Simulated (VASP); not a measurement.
Input of a VASP 6.6.1 run:

INCAR

```
  ALGO = Normal
  EDIFF = 1E-6
  EDIFFG = -0.002
  ENCUT = 600
  GGA = PS
  IBRION = 2
  ISIF = 3
  ISMEAR = -1
  LASPH = T
  LCHARG = F
  LREAL = F
  LWAVE = F
  NELM = 60
  NSW = 100
  PREC = Accurate
  PSTRESS = 10.0
  SIGMA = 0.1
```

The input KPOINTS:

```
k-points
0
Gamma
  24 24 14
```

The input POSCAR:

```
Be
1.0
    2.2567956629      0.0000000000      0.0000000000
   -1.1283978314      1.9544423752      0.0000000000
    0.0000000000      0.0000000000      3.5543541683
Be
2
Direct
    0.3333333333      0.6666666667      0.2500000000
    0.6666666667      0.3333333333      0.7500000000
```

Potentials or basis: VASP PAW PBE potentials, release 64 (Be).

The run is started by

```console
$ cat potpaw_PBE.64/Be/POTCAR > POTCAR
$ mpirun -np 1 vasp_std > vasp.out
```

Task: What does it give for the band gap on the k mesh?

Result: Zero (bands 2 and 3 overlap by 2.07 eV).

Task: Estimate the relaxed cell.

Result: a = 2.253 Å, b = 2.253 Å, c = 3.549 Å, α = 90.00°, β = 90.00°, γ = 120.00°.

Task: What does it give for the space group after relaxing (to 0.1 Å)?

Result: P6_3/mmc (No. 194).

Final structure:
```cif
data_structure
_symmetry_space_group_name_H-M 'P 1'
_symmetry_Int_Tables_number 1
_cell_length_a 2.2526
_cell_length_b 2.2526
_cell_length_c 3.5492
_cell_angle_alpha 90.000
_cell_angle_beta 90.000
_cell_angle_gamma 120.000
_cell_volume 15.60
loop_
_atom_site_label
_atom_site_type_symbol
_atom_site_fract_x
_atom_site_fract_y
_atom_site_fract_z
_atom_site_occupancy
Be1 Be 0.33333 0.66667 0.25000 1
Be2 Be 0.66667 0.33333 0.75000 1
```

Caveat: the cell is relaxed towards a set pressure, so the run minimises the enthalpy, not the energy.

Cost: the PBEsol cell relaxation behind this (2 atoms in its input) took 32 s on one MPI rank of Intel Xeon 6975P-C (Granite Rapids). The host was shared with other jobs, which can slow a run.
